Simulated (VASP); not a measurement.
# BaTiO3 in VASP: further runs

The runs below take BaTiO3 through single point, with PBE.

Program: VASP 6.6.1. These are calculated values, not measurements. Logs are shortened: lines on timing, memory, paths and dates and some standing lists are left out, and cuts for length are marked.

## 1. The cell of the first run

The structure is tetragonal, space group P4/mmm (No. 123). The conventional cell has a = 4.019 Å, b = 4.019 Å, c = 4.100 Å, α = 90.00°, β = 90.00°, γ = 90.00°. Within 3.7 Å of Ba (site symmetry 4/mmm) lie 12 O at 2.84 to 2.87 Å and 8 Ti at 3.50 Å. Ti (site symmetry 4/mmm) has 6 O at 2.01 to 2.05 Å within 2.7 Å. Within 2.7 Å of O (site symmetry mmm) lie 2 Ti at 2.01 Å. Within 2.7 Å of O (site symmetry 4/mmm) lie 2 Ti at 2.05 Å.

## 2. Single point, PBE (strain along c alone, the other axes held: +2.0 %)

The input, INCAR:

```
PREC = Accurate ; ENCUT = 1340
EDIFF = 1E-6 ; ISMEAR = 0
SIGMA = 0.02 ; LREAL = F
LASPH = T ; NELM = 120
ALGO = Normal ; ISIF = 2
LWAVE = F ; LCHARG = F
GGA = PE ; NBANDS = 28
GGA_COMPAT = F
```

The input, KPOINTS:

```
Automatic mesh
0
Gamma
  8 8 8
```

The input, POSCAR:

```
BaTiO3
1.0
    4.0192509343      0.0000000000      0.0000000000
    0.0000000000      4.0192509343      0.0000000000
    0.0000000000      0.0000000000      4.0996359530
Ba Ti O
1 1 3
Direct
    0.5000000000      0.5000000000      0.5000000000
    0.0000000000      0.0000000000      0.0000000000
    0.5000000000      0.0000000000      0.0000000000
    0.0000000000      0.5000000000      0.0000000000
    0.0000000000      0.0000000000      0.5000000000
```

Potentials or basis: VASP PAW PBE potentials, release 64 (Ba_sv, Ti_sv, O_h).

Command:

```sh
$ cat potpaw_PBE.64/Ba_sv/POTCAR potpaw_PBE.64/Ti_sv/POTCAR potpaw_PBE.64/O_h/POTCAR > POTCAR
$ mpirun -np 1 vasp_std > vasp.out
```

OUTCAR:

```text
PREC = Accurate
   ENCUT = 1340
   EDIFF = 1E-6
   ISMEAR = 0
   LREAL = F
   LASPH = T
   NELM = 120
   ISIF = 2
   GGA = PE

 ion  position               nearest neighbor table
   1  0.500  0.500  0.500-   5 2.84   5 2.84   5 2.84   5 2.84   4 2.87   3 2.87   4 2.87   3 2.87
                             4 2.87   3 2.87   4 2.87   3 2.87   2 3.50   2 3.50   2 3.50   2 3.50
   2  0.000  0.000  0.000-   3 2.01   4 2.01   4 2.01   3 2.01   5 2.05   5 2.05   1 3.50   1 3.50
                             1 3.50   1 3.50   1 3.50   1 3.50   1 3.50   1 3.50
   3  0.500  0.000  0.000-   2 2.01   2 2.01   1 2.87   1 2.87   1 2.87   1 2.87
   4  0.000  0.500  0.000-   2 2.01   2 2.01   1 2.87   1 2.87   1 2.87   1 2.87
   5  0.000  0.000  0.500-   2 2.05   2 2.05   1 2.84   1 2.84   1 2.84   1 2.84

  LATTYP: Found a simple tetragonal cell.
 ALAT       =     4.0192509343
 C/A-ratio  =     1.0200000000

  Lattice vectors:

 A1 = (   4.0192509343,   0.0000000000,   0.0000000000)
 A2 = (   0.0000000000,   4.0192509343,   0.0000000000)
 A3 = (   0.0000000000,   0.0000000000,   4.0996359530)

Analysis of symmetry for initial positions (statically):
=====================================================================
 Subroutine PRICEL returns:
 Original cell was already a primitive cell.

 Routine SETGRP: Setting up the symmetry group for a
 simple tetragonal supercell.

 Subroutine GETGRP returns: Found 16 space group operations
 (whereof 16 operations were pure point group operations)
 out of a pool of 16 trial point group operations.

The static configuration has the point symmetry D_4h.

Analysis of symmetry for dynamics (positions and initial velocities):
=====================================================================
 Subroutine PRICEL returns:
 Original cell was already a primitive cell.

 Routine SETGRP: Setting up the symmetry group for a
 simple tetragonal supercell.

 Subroutine GETGRP returns: Found 16 space group operations
 (whereof 16 operations were pure point group operations)
 out of a pool of 16 trial point group operations.

The dynamic configuration has the point symmetry D_4h.

 Subroutine INISYM returns: Found 16 space group operations
 (whereof 16 operations are pure point group operations),
 and found     1 'primitive' translations

----------------------------------------------------------------------------------------

                                     Primitive cell

  volume of cell :      66.2271

  direct lattice vectors                    reciprocal lattice vectors
     4.019250934  0.000000000  0.000000000     0.248802579  0.000000000  0.000000000
     0.000000000  4.019250934  0.000000000     0.000000000  0.248802579  0.000000000
     0.000000000  0.000000000  4.099635953     0.000000000  0.000000000  0.243924098

  length of vectors
     4.019250934  4.019250934  4.099635953     0.248802579  0.248802579  0.243924098

  position of ions in fractional coordinates (direct lattice)
     0.500000000  0.500000000  0.500000000
     0.000000000  0.000000000  0.000000000
     0.500000000  0.000000000  0.000000000
     0.000000000  0.500000000  0.000000000
     0.000000000  0.000000000  0.500000000

  ion indices of the primitive-cell ions
   primitive index   ion index
                 1           1
                 2           2
                 3           3
                 4           4
                 5           5

----------------------------------------------------------------------------------------

 KPOINTS: Automatic mesh

Automatic generation of k-mesh.
 Grid dimensions read from file:
 generate k-points for:    8    8    8

 Generating k-lattice:

  Cartesian coordinates                     Fractional coordinates (reciprocal lattice)
     0.031100322  0.000000000  0.000000000     0.125000000  0.000000000  0.000000000
     0.000000000  0.031100322  0.000000000     0.000000000  0.125000000  0.000000000
     0.000000000  0.000000000  0.030490512     0.000000000  0.000000000  0.125000000

  Length of vectors
[... 48 lines left out ...]

  energy without entropy =      -40.00106342  energy(sigma->0) =      -40.00106342

 E-fermi :   4.2440     XC(G=0): -11.0937

 val. band max:        3.9574838116   @ k =   0.5000   0.5000   0.5000
 cond. band min:       5.6061944124   @ k =   0.0000   0.0000   0.0000
 fundamental gap:      1.6487106008
 Fermi energy:         4.2439847153

 k-point     1 :       0.0000    0.0000    0.0000
  band No.  band energies     occupation
      1     -52.8355      2.00000
      2     -29.0309      2.00000
      3     -29.0309      2.00000
      4     -29.0282      2.00000
      5     -20.9554      2.00000
      6     -12.8921      2.00000
[... 20 lines left out ...]
     27       9.0496      0.00000
     28      10.9785      0.00000

 k-point     2 :       0.1250    0.0000    0.0000
  band No.  band energies     occupation
      1     -52.8353      2.00000
      2     -29.0379      2.00000
      3     -29.0306      2.00000
      4     -29.0279      2.00000
      5     -20.9404      2.00000
      6     -12.8860      2.00000
[... 20 lines left out ...]
     27       9.3418      0.00000
     28      11.3552      0.00000

 k-point     3 :       0.2500    0.0000    0.0000
  band No.  band energies     occupation
      1     -52.8350      2.00000
      2     -29.0549      2.00000
      3     -29.0299      2.00000
      4     -29.0272      2.00000
      5     -20.9037      2.00000
      6     -12.9165      2.00000
[... 20 lines left out ...]
     27      10.0769      0.00000
     28      12.1234      0.00000

 k-point     4 :       0.3750    0.0000    0.0000
  band No.  band energies     occupation
      1     -52.8347      2.00000
      2     -29.0718      2.00000
      3     -29.0293      2.00000
      4     -29.0266      2.00000
      5     -20.8663      2.00000
      6     -12.9942      2.00000
[... 578 lines left out ...]
     27      10.4980      0.00000
     28      12.0414      0.00000

 k-point    23 :       0.3750    0.1250    0.1250
  band No.  band energies     occupation
      1     -52.8345      2.00000
      2     -29.0711      2.00000
      3     -29.0360      2.00000
      4     -29.0317      2.00000
      5     -20.8467      2.00000
      6     -12.8755      2.00000
[... 20 lines left out ...]
     27      11.3507      0.00000
     28      12.4015      0.00000

 k-point    24 :       0.5000    0.1250    0.1250
  band No.  band energies     occupation
      1     -52.8343      2.00000
      2     -29.0780      2.00000
      3     -29.0357      2.00000
      4     -29.0314      2.00000
      5     -20.8324      2.00000
      6     -12.9009      2.00000
[... 20 lines left out ...]
     27      11.7043      0.00000
     28      12.5243      0.00000

 [... further k-points ...]

------------------------ aborting loop because EDIFF is reached ----------------------------------------

  FORCE on cell =-STRESS in cart. coord.  units (eV):
  Direction    XX          YY          ZZ          XY          YZ          ZX
  --------------------------------------------------------------------------------------
  -------------------------------------------------------------------------------------
  Total       -0.2147682     -0.2147682     -1.5613586      0.0000000      0.0000000      0.0000000
  in kB       -5.1957107     -5.1957107    -37.7726718      0.0000000      0.0000000      0.0000000
  external PRESSURE =     -16.0546977 kB  Pullay stress =       0.0000000 kB

 VOLUME and BASIS-vectors are now :
 -----------------------------------------------------------------------------
  energy-cutoff  :     1340.00
  volume of cell :       66.23
      direct lattice vectors                 reciprocal lattice vectors
     4.019250934  0.000000000  0.000000000     0.248802579  0.000000000  0.000000000
     0.000000000  4.019250934  0.000000000     0.000000000  0.248802579  0.000000000
     0.000000000  0.000000000  4.099635953     0.000000000  0.000000000  0.243924098

 POSITION                                       TOTAL-FORCE (eV/Angst)
 -----------------------------------------------------------------------------------
      2.00963      2.00963      2.04982         0.000000      0.000000      0.000000
      0.00000      0.00000      0.00000         0.000000      0.000000      0.000000
      2.00963      0.00000      0.00000         0.000000      0.000000      0.000000
      0.00000      2.00963      0.00000         0.000000      0.000000      0.000000
      0.00000      0.00000      2.04982         0.000000      0.000000      0.000000
 -----------------------------------------------------------------------------------
    total drift:                                0.000000      0.000000      0.000000

  FREE ENERGIE OF THE ION-ELECTRON SYSTEM (eV)
  ---------------------------------------------------
  free  energy   TOTEN  =       -40.0010634213 eV

  energy  without entropy=      -40.0010634213  energy(sigma->0) =      -40.00106342
```

Wall time 4.8 min (1 thread of Intel Xeon 6975P-C (Granite Rapids), shared host); peak memory 0.73 GiB.

Results:

```
Free energy            : -40.0011 eV
Pressure               : -1.6 GPa
Band gap on the k mesh : 1.65 eV (least direct gap 1.84 eV)
```

Levels at points of the mesh, in eV from the valence-band top:
| k point | band 16 | band 17 | band 18 | band 19 | band 20 | band 21 | band 22 | band 23 | band 24 | band 25 |
| --- | --- | --- | --- | --- | --- | --- | --- | --- | --- | --- |
| (0.00, 0.00, 0.00) | -1.04 | -1.04 | -0.21 | -0.19 | -0.19 | 1.65 | 1.65 | 1.68 | 3.59 | 3.74 |
| (0.50, 0.00, 0.00) | -1.89 | -1.88 | -1.84 | -0.76 | -0.73 | 1.80 | 3.35 | 3.36 | 3.63 | 5.64 |
| (0.50, 0.50, 0.00) | -2.69 | -1.74 | -0.81 | -0.81 | -0.08 | 3.36 | 3.36 | 3.78 | 4.35 | 7.46 |
| (0.00, 0.00, 0.50) | -1.85 | -1.67 | -1.67 | -0.72 | -0.72 | 1.81 | 3.20 | 3.20 | 3.74 | 5.53 |
| (0.50, 0.00, 0.50) | -2.51 | -1.75 | -0.97 | -0.96 | -0.14 | 3.21 | 3.37 | 3.68 | 4.53 | 7.22 |
| (0.50, 0.50, 0.50) | -2.38 | -2.38 | -0.04 | -0.04 | 0.00 | 3.91 | 3.91 | 4.00 | 6.52 | 6.52 |

Caveat: the cell differs from its parent crystal (strain along c alone, the other axes held: +2.0 %); spin-orbit coupling is left out, which moves the levels of the heavy elements.

## 3. Single point, PBE

This run uses another cell than the first one, of 13.17 Å³/atom.

The input, INCAR:

```
SYSTEM = BaTiO3
PREC = Accurate
ENCUT = 1340
EDIFF = 1E-6
ISMEAR = 0
SIGMA = 0.02
LREAL = .FALSE.
LASPH = .TRUE.
NELM = 120
ALGO = Normal
ISIF = 2
LWAVE = .FALSE.
LCHARG = .TRUE.
GGA = PE
LELF = .TRUE.
LVHAR = .TRUE.
NBANDS = 28
GGA_COMPAT = .FALSE.
```

The input, KPOINTS:

```
regular mesh
0
G
  8 8 8
  0 0 0
```

POSCAR, as its differences from that of step 2:

```diff
@@ -2,5 +2,5 @@
 1.0
-    4.0192509343      0.0000000000      0.0000000000
-    0.0000000000      4.0192509343      0.0000000000
-    0.0000000000      0.0000000000      4.0996359530
+    4.1398284613      0.0000000000      0.0000000000
+    0.0000000000      3.9889502321      0.0000000000
+    0.0000000000      0.0000000000      3.9889502321
 Ba Ti O
```

Potentials or basis: VASP PAW PBE potentials, release 64 (Ba_sv, Ti_sv, O_h).

Command:

```sh
$ cat potpaw_PBE.64/Ba_sv/POTCAR potpaw_PBE.64/Ti_sv/POTCAR potpaw_PBE.64/O_h/POTCAR > POTCAR
$ mpirun -np 1 vasp_std > vasp.out
```

Run time: 7.4 min. Hardware: 1 thread of Intel Xeon Platinum 8488C (Sapphire Rapids), shared host; peak memory 0.72 GiB.

It converged, with:

| Quantity | Value |
| --- | --- |
| Free energy | -39.9806 eV |
| Pressure | -0.5 GPa |
| Band gap on the k mesh | 1.63 eV (least direct gap 1.83 eV) |

Stress tensor (GPa, compression positive):
```
-4.58  0.00  0.00
 0.00  1.50  0.00
 0.00  0.00  1.50
```

Levels at points of the mesh, in eV from the valence-band top:
```csv
k point,band 18,band 19,band 20,band 21,band 22,band 23
"(0.00, 0.00, 0.00)",-0.24,-0.20,-0.20,1.63,1.63,1.69
"(0.50, 0.00, 0.00)",-1.58,-0.74,-0.74,1.81,3.11,3.11
"(0.00, 0.50, 0.00)",-1.86,-0.80,-0.74,1.79,3.40,3.42
"(0.50, 0.50, 0.00)",-1.05,-1.03,-0.19,3.12,3.42,3.67
"(0.00, 0.50, 0.50)",-0.74,-0.74,-0.07,3.41,3.41,3.85
"(0.50, 0.50, 0.50)",-0.06,-0.06,0.00,3.91,3.91,4.07
```

Caveat: the stress differs along the axes, from -5 to 2 GPa; spin-orbit coupling is left out, which moves the levels of the heavy elements.

## 4. Single point, PBE

This run uses another cell than the first one, of 13.06 Å³/atom.

The input, INCAR:

```
SYSTEM = BaTiO3
  PREC = Accurate
  ENCUT = 1340
  EDIFF = 1E-6
  ISMEAR = 0
  SIGMA = 0.02
  LREAL = .False.
  LASPH = .True.
  NELM = 120
  ALGO = Normal
  ISIF = 2
  LWAVE = .False.
  LCHARG = .False.
  GGA = PE
  NBANDS = 28
  GGA_COMPAT = .False.
```

The input, KPOINTS:

```
Automatic mesh
0
Gamma
  8 8 8
  0 0 0
```

POSCAR, as its differences from that of step 3:

```diff
@@ -2,5 +2,5 @@
 1.0
-    4.1398284613      0.0000000000      0.0000000000
-    0.0000000000      3.9889502321      0.0000000000
-    0.0000000000      0.0000000000      3.9889502321
+    4.0274131193      0.0000000000      0.0000000000
+    0.0000000000      4.0274131193      0.0000000000
+    0.0000000000      0.0000000000      4.0274131193
 Ba Ti O
```

Command:

```sh
$ cat potpaw_PBE.64/Ba_sv/POTCAR potpaw_PBE.64/Ti_sv/POTCAR potpaw_PBE.64/O_h/POTCAR > POTCAR
$ mpirun -np 1 vasp_std > vasp.out
```

Wall time 3.2 min (1 thread of AMD EPYC 7R13 (Zen 3), shared host); peak memory 0.47 GiB.

Results (log left out):

```
Free energy            : -40.0118 eV
Pressure               : 0.5 GPa
Band gap on the k mesh : 1.71 eV (least direct gap 1.87 eV)
```

Levels at points of the mesh, in eV from the valence-band top:
| k point | band 16 | band 17 | band 18 | band 19 | band 20 | band 21 | band 22 | band 23 | band 24 | band 25 |
| --- | --- | --- | --- | --- | --- | --- | --- | --- | --- | --- |
| (0.00, 0.00, 0.00) | -1.06 | -1.06 | -0.16 | -0.16 | -0.16 | 1.71 | 1.71 | 1.71 | 3.78 | 3.78 |
| (0.50, 0.00, 0.00) | -1.86 | -1.80 | -1.80 | -0.71 | -0.71 | 1.86 | 3.39 | 3.39 | 3.79 | 5.75 |
| (0.50, 0.50, 0.00) | -2.62 | -1.72 | -0.88 | -0.88 | -0.09 | 3.40 | 3.40 | 3.81 | 4.61 | 7.47 |
| (0.50, 0.50, 0.50) | -2.41 | -2.41 | 0.00 | 0.00 | 0.00 | 4.04 | 4.04 | 4.04 | 6.64 | 6.64 |

Caveat: spin-orbit coupling is left out, which moves the levels of the heavy elements. A k mesh can miss the band edges.

## 5. Single point, PBE (uniaxial strain along a: +3.0 %, then relaxed in part)

The input, INCAR:

```
  PREC = Accurate
  ENCUT = 1340
  EDIFF = 1E-6
  ISMEAR = 0
  SIGMA = 0.02
  LREAL = F
  LASPH = T
  NELM = 120
  ALGO = Normal
  ISIF = 2
  LWAVE = F
  LCHARG = F
  GGA = PE
  NBANDS = 28
  GGA_COMPAT = F
```

The input, KPOINTS:

```
Automatic mesh
0
Gamma
  8 8 8
```

POSCAR, as its differences from that of step 4:

```diff
@@ -2,5 +2,5 @@
 1.0
-    4.0274131193      0.0000000000      0.0000000000
-    0.0000000000      4.0274131193      0.0000000000
-    0.0000000000      0.0000000000      4.0274131193
+    4.1398284613      0.0000000000      0.0000000000
+    0.0000000000      3.9889502321      0.0000000000
+    0.0000000000      0.0000000000      3.9889502321
 Ba Ti O
```

Command:

```sh
$ cat potpaw_PBE.64/Ba_sv/POTCAR potpaw_PBE.64/Ti_sv/POTCAR potpaw_PBE.64/O_h/POTCAR > POTCAR
$ mpirun -np 1 vasp_std > vasp.out
```

Run time: 9.7 min. Hardware: 1 thread of Intel Xeon Platinum 8488C (Sapphire Rapids), shared host; peak memory 0.72 GiB.

It converged, with:

* Free energy: -39.9806 eV
* Pressure: -0.5 GPa
* Band gap on the k mesh: 1.63 eV (least direct gap 1.83 eV)

Stress tensor (GPa, compression positive):
```
-4.58  0.00  0.00
 0.00  1.50  0.00
 0.00  0.00  1.50
```

Levels at points of the mesh, in eV from the valence-band top:
```csv
k point,band 18,band 19,band 20,band 21,band 22,band 23
"(0.00, 0.00, 0.00)",-0.24,-0.20,-0.20,1.63,1.63,1.69
"(0.50, 0.00, 0.00)",-1.58,-0.74,-0.74,1.81,3.11,3.11
"(0.00, 0.50, 0.00)",-1.86,-0.80,-0.74,1.79,3.40,3.42
"(0.50, 0.50, 0.00)",-1.05,-1.03,-0.19,3.12,3.42,3.67
"(0.00, 0.50, 0.50)",-0.74,-0.74,-0.07,3.41,3.41,3.85
"(0.50, 0.50, 0.50)",-0.06,-0.06,0.00,3.91,3.91,4.07
```

Caveat: the cell differs from its parent crystal (uniaxial strain along a: +3.0 %, then relaxed in part); the stress differs along the axes, from -5 to 2 GPa; spin-orbit coupling is left out, which moves the levels of the heavy elements. A k mesh can miss the band edges.

## 6. Single point, PBE

This run uses another cell than the first one, of 11.54 Å³/atom.

The input, INCAR:

```
  ALGO = Normal
  EDIFF = 1E-6
  ENCUT = 1340
  GGA = PE
  GGA_COMPAT = False
  ISIF = 2
  ISMEAR = 0
  LASPH = True
  LCHARG = False
  LREAL = False
  LWAVE = False
  NBANDS = 28
  NELM = 120
  PREC = Accurate
  SIGMA = 0.02
```

The input, KPOINTS:

```
k-points
0
Gamma
  8 8 8
```

POSCAR, as its differences from that of step 5:

```diff
@@ -2,5 +2,5 @@
 1.0
-    4.1398284613      0.0000000000      0.0000000000
-    0.0000000000      3.9889502321      0.0000000000
-    0.0000000000      0.0000000000      3.9889502321
+    3.8643899105      0.0000000000      0.0000000000
+    0.0000000000      3.8643899105      0.0000000000
+    0.0000000000      0.0000000000      3.8643899105
 Ba Ti O
```

Potentials or basis: VASP PAW PBE potentials, release 64 (Ba_sv, Ti_sv, O_h).

Command:

```sh
$ cat potpaw_PBE.64/Ba_sv/POTCAR potpaw_PBE.64/Ti_sv/POTCAR potpaw_PBE.64/O_h/POTCAR > POTCAR
$ mpirun -np 1 vasp_std > vasp.out
```

It took 3.2 min on 1 thread of Intel Xeon Platinum 8259CL at 2.50GHz (Skylake/Cascade Lake), shared host; peak memory 0.48 GiB.

Results (log left out):

```yaml
Free_energy: -39.4022 eV
Pressure: 27.5 GPa
Band_gap_on_the_k_mesh: 1.95 eV (least direct gap 1.98 eV)
```

Levels at points of the mesh, in eV from the valence-band top:
| k point | band 18 | band 19 | band 20 | band 21 | band 22 | band 23 |
| --- | --- | --- | --- | --- | --- | --- |
| (0.00, 0.00, 0.00) | -0.02 | -0.02 | -0.02 | 1.95 | 1.95 | 1.95 |
| (0.50, 0.00, 0.00) | -1.94 | -0.69 | -0.69 | 2.16 | 4.04 | 4.04 |
| (0.50, 0.50, 0.00) | -0.78 | -0.78 | -0.11 | 4.06 | 4.06 | 4.51 |
| (0.50, 0.50, 0.50) | 0.00 | 0.00 | 0.00 | 4.86 | 4.86 | 4.86 |

Caveat: the cell stands under pressure; spin-orbit coupling is left out, which moves the levels of the heavy elements.

## 7. The runs side by side

```csv
cell,gap on the mesh (eV),pressure (GPa)
"a = 4.019, b = 4.019, c = 4.100 Å, 5 atoms",1.65,-1.6
"a = 4.140, b = 3.989, c = 3.989 Å, 5 atoms",1.63,-0.5
"a = 4.027 Å, 5 atoms",1.71,0.5
"a = 3.864 Å, 5 atoms",1.95,27.5
```

Alike in all rows: task single point; level PBE; potentials or basis VASP PAW PBE potentials, release 64 (Ba_sv, Ti_sv, O_h); no spin polarisation; k mesh 8 × 8 × 8; cutoff (eV) 1340; smearing gaussian 0.02 eV.

Caveats: spin-orbit coupling is left out, which moves the levels of the heavy elements; the stress differs along the axes, from -5 to 2 GPa (at least some runs); the cell stands under pressure (at least some runs).

Absolute energies hang on the potentials; compare differences alone.
